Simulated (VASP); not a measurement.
Wanted: the native input for a VASP 6.6.1 run.

* Task: single point
* Functional: PBE
* Potentials or basis: VASP PAW PBE potentials, release 64 (Re)
* Cutoff: 600 eV
* k mesh: 11 × 11 × 6
* Occupations: gaussian, width 0.015 eV
* Spin: no spin polarisation
* Dipole correction: no
* Further INCAR settings: ALGO = Normal; EDIFF = 1e-06; NBANDS = 14

The structure of Re lies in POSCAR:

```
Re
1.0
    2.7608000000      0.0000000000      0.0000000000
   -1.3804000000      2.3909229348      0.0000000000
    0.0000000000      0.0000000000      4.4582000000
Re
2
Direct
    0.6666666667      0.3333333333      0.7500000000
    0.3333333333      0.6666666667      0.2500000000
```

The input as run:

INCAR

```
PREC     = Accurate       # precision mode
ENCUT    = 600            # plane-wave cutoff, eV
EDIFF    = 1E-6           # SCF threshold, eV
ISMEAR   = 0              # smearing method
SIGMA    = 0.015          # smearing width, eV
LREAL    = F              # projectors in reciprocal space
LASPH    = T              # aspherical terms in the spheres
NELM     = 120            # most SCF steps
ALGO     = Normal         # electronic algorithm
ISIF     = 2              # what is computed and relaxed
LWAVE    = F              # write WAVECAR
LCHARG   = T              # write CHGCAR
GGA      = PE             # functional
LELF     = T              # ELF
LVHAR    = T            
NBANDS   = 14             # bands
GGA_COMPAT= F
```

KPOINTS

```
regular mesh
0
Gamma
  11 11 6
```

Potentials or basis: VASP PAW PBE potentials, release 64 (Re).

Command:

```sh
$ cat potpaw_PBE.64/Re/POTCAR > POTCAR
$ mpirun -np 1 vasp_std > vasp.out
```

It gave:

* Pressure: 5.5 GPa
* Band gap on the k mesh: zero (bands 7 and 8 overlap by 3.05 eV)

Caveat: the cell stands under pressure; spin-orbit coupling is left out, which moves the levels of the heavy elements.

Wall time 25 s on 1 thread of AMD EPYC 7R13 Processor (Zen 3), on a shared host, peak memory 0.14 GiB.
